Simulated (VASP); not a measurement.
Input of a VASP 6.6.1 run:

File INCAR:

```
PREC = Accurate
ENCUT = 520
EDIFF = 1E-7
ISMEAR = 0
SIGMA = 0.1
LREAL = F
LASPH = T
NELM = 80
ALGO = Fast
ISIF = 2
LWAVE = F
LCHARG = T
GGA = PS
LELF = T
LVHAR = T
NBANDS = 15
```

Contents of KPOINTS:

```
regular mesh
0
Gamma
  18 18 12
```

POSCAR

```
Fe
1.0
    2.4289301009      0.0000000000      0.0000000000
   -1.2144650504      2.1035151714      0.0000000000
    0.0000000000      0.0000000000      3.8416383415
Fe
2
Direct
    0.3333333333      0.6666666667      0.2500000000
    0.6666666667      0.3333333333      0.7500000000
```

Potentials or basis: VASP PAW PBE potentials, release 64 (Fe).

Launch:

```bash
$ cat potpaw_PBE.64/Fe/POTCAR > POTCAR
$ mpirun -np 1 vasp_std > vasp.out
```

Problem. Predict the band gap on the k mesh.

Solution. Zero (bands 8 and 9 overlap by 2.04 eV).

Problem. Predict the pressure.

Solution. -0.4 GPa.

Stress tensor (GPa, compression positive):
```
-0.36  0.00  0.00
 0.00 -0.36  0.00
 0.00  0.00 -0.50
```

Caveat: the PAW data sets were made with another functional, which shifts forces and pressure a little; the run has no spin polarisation. Spin polarisation is off, so any magnetic state and its effect on volume and gap are missing.

Timing: the PBEsol single point behind this (2 atoms in its input) took 2.2 min of wall time on one MPI rank of AMD EPYC 7R13. The host was shared, so the time is rough.
